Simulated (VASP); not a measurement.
Set up this calculation in VASP 6.6.1, as the native input.

```
Task                   : single point
Functional             : PBE
Potentials or basis    : VASP PAW PBE potentials, release 64 (Tl_d)
Cutoff                 : 520 eV
k mesh                 : 20 × 20 × 20
Occupations            : fermi-dirac, width 0.0612256 eV
Spin                   : no spin polarisation
Dipole correction      : no
Further INCAR settings : ALGO = Normal; EDIFF = 1e-06; NBANDS = 12
```

The structure of Tl lies in POSCAR:

```
Tl
1.0
   -1.9754288232      1.9754288232      1.9754288232
    1.9754288232     -1.9754288232      1.9754288232
    1.9754288232      1.9754288232     -1.9754288232
Tl
1
Direct
    0.0000000000      0.0000000000      0.0000000000
```

This isn't the form of Tl at room conditions, which is hcp.

The input as run:

INCAR

```
SYSTEM = Tl
PREC     = Accurate       ! precision mode
ENCUT    = 520            ! plane-wave cutoff, eV
EDIFF    = 1E-6           ! SCF threshold, eV
ISMEAR   = -1             ! smearing method
SIGMA    = 0.06122561905347299 ! smearing width, eV
LREAL    = .False.        ! projectors in reciprocal space
LASPH    = .True.         ! aspherical terms in the spheres
NELM     = 60             ! most SCF steps
ALGO     = Normal         ! electronic algorithm
ISIF     = 2              ! what is computed and relaxed
LWAVE    = .False.        ! write WAVECAR
LCHARG   = .True.         ! write CHGCAR
GGA      = PE             ! functional
LELF     = .True.         ! ELF
LVHAR    = .True.       
NBANDS   = 12             ! bands
```

KPOINTS

```
Automatic mesh
0
Gamma
  20 20 20
  0 0 0
```

Potentials or basis: VASP PAW PBE potentials, release 64 (Tl_d).

Run with:

```bash
$ cat potpaw_PBE.64/Tl_d/POTCAR > POTCAR
$ mpirun -np 1 vasp_std > vasp.out
```

Results of the run:

| Quantity | Value |
| --- | --- |
| Pressure | 0.5 GPa |
| Band gap on the k mesh | zero (an odd number of electrons rules out a gap without spin polarisation) |

Caveat: spin-orbit coupling is left out, which moves the levels of the heavy elements.

It took 58 s on 1 thread of Intel(R) Xeon(R) Platinum 8259CL CPU @ 2.50GHz (Skylake/Cascade Lake), with other jobs on the host, peak memory 0.23 GiB.
